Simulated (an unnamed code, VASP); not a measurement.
# Two plane-wave programs on PbSe

```
CELL_PARAMETERS angstrom
5.17413 0.00000 0.00000
-2.58707 4.48093 0.00000
0.00000 0.00000 6.21328
ATOMIC_POSITIONS crystal
Pb 0.33333 0.66667 0.25000
Pb 0.66667 0.33333 0.75000
Se 0.66667 0.33333 0.25000
Se 0.33333 0.66667 0.75000
```

Alike in both runs: task single point; functional PBE-based screened hybrid with a share of 0.75 of exact exchange and HFSCREEN = 0.3; k mesh 6 × 6 × 2; no spin polarisation.

|  | VASP | unnamed code |
| --- | --- | --- |
| version | VASP 6.6.1 | unnamed code |
| potentials or method | VASP PAW PBE potentials, release 64 (Pb_d, Se) | plane waves |
| plane-wave cutoff (eV) | 520 | 420 |
| occupations | gaussian, width 0.01 eV | fixed |
| valence electrons in the cell | 40 | 60 |

|  | VASP | unnamed code | unnamed code less VASP |
| --- | --- | --- | --- |
| gap on the k mesh at the Fermi level (eV) | 2.47 | 2.43 | -0.046 |
| pressure (GPa) | -0.6 | -0.3 | +0.22 |
| traceless stress, the component that is largest in VASP (GPa) | 2.23 | 2.30 | +0.067 |

VASP's potentials were made for PBE, not for PBE-based screened hybrid. VASP's potentials hold 40 valence electrons a cell and the unnamed code's 60, so a difference there can come from the potentials and not from the codes. The unnamed code's warnings: stress exchange threshold loose, stress scf threshold loose.

The k mesh is coarse, so the values compare programs but aren't converged. Neither program's run includes spin-orbit coupling.

How long it took:

- unnamed code: 44 s of wall time on 4 threads of an Arm Neoverse V1, started by `dft run input.yaml --threads 4 --pin off --max-ram 3686MiB --backend cpu --events-out ev --progress --plain --runs-dir out`.

Each run was timed once on a shared host, so it is rough. A run may also have computed things that aren't shown. The unnamed code was a development build.
